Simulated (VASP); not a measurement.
MgZn2 (C15 type):

```xyz
6
Lattice="0.0000 3.6721 3.6721 3.6721 0.0000 3.6721 3.6721 3.6721 0.0000" Properties=species:S:1:pos:R:3 pbc="T T T"
Mg    0.9180    0.9180    0.9180
Mg   -0.9180   -0.9180   -0.9180
Zn    3.6721    3.6721    3.6721
Zn    1.8361    1.8361    3.6721
Zn    1.8361    3.6721    1.8361
Zn    3.6721    1.8361    1.8361
```

* Program: VASP 6.6.1
* Task: relaxation of cell and atoms
* Functional: LDA
* Potentials or basis: VASP PAW LDA potentials, release 64 (Mg, Zn)
* Cutoff: 600 eV
* k mesh: 8 × 8 × 8
* Occupations: fermi-dirac, width 0.05 eV
* Spin: no spin polarisation

At the start: pressure -5.5 GPa; volume 16.51 Å³/atom.

Task: Where does the relaxation end?

Result: Over 3 steps the energy falls by 25.6 meV/atom and the volume is 15.17 Å³/atom (-8.1 %); space group Fd-3m (No. 227, to 0.1 Å) before and after.

The path:
| step | energy change (eV) | largest force (eV/Å) | pressure (GPa) | volume (Å³) |
| --- | --- | --- | --- | --- |
| 1 | 0.0000 | 0.0000 | -5.54 | 99.03 |
| 2 | -0.1536 | 0.0000 | -0.08 | 91.08 |
| 3 | -0.1536 | 0.0000 | 0.05 | 91.00 |

Final structure:
```
Mg Zn
1.0
     0.00000    3.57002    3.57002
     3.57002    0.00000    3.57002
     3.57002    3.57002    0.00000
Mg Zn
2 4
Direct
  0.12500 0.12500 0.12500
  0.87500 0.87500 0.87500
  0.50000 0.50000 0.50000
  0.50000 0.50000 0.00000
  0.50000 0.00000 0.50000
  0.00000 0.50000 0.50000
```

Cost: the LDA cell relaxation behind this (6 atoms in its input) took 5.5 min of wall time on one MPI rank of AMD EPYC 7R43 (Zen 3). The command was `mpirun -np 1 vasp_std > vasp.out`. The host was shared with other jobs.
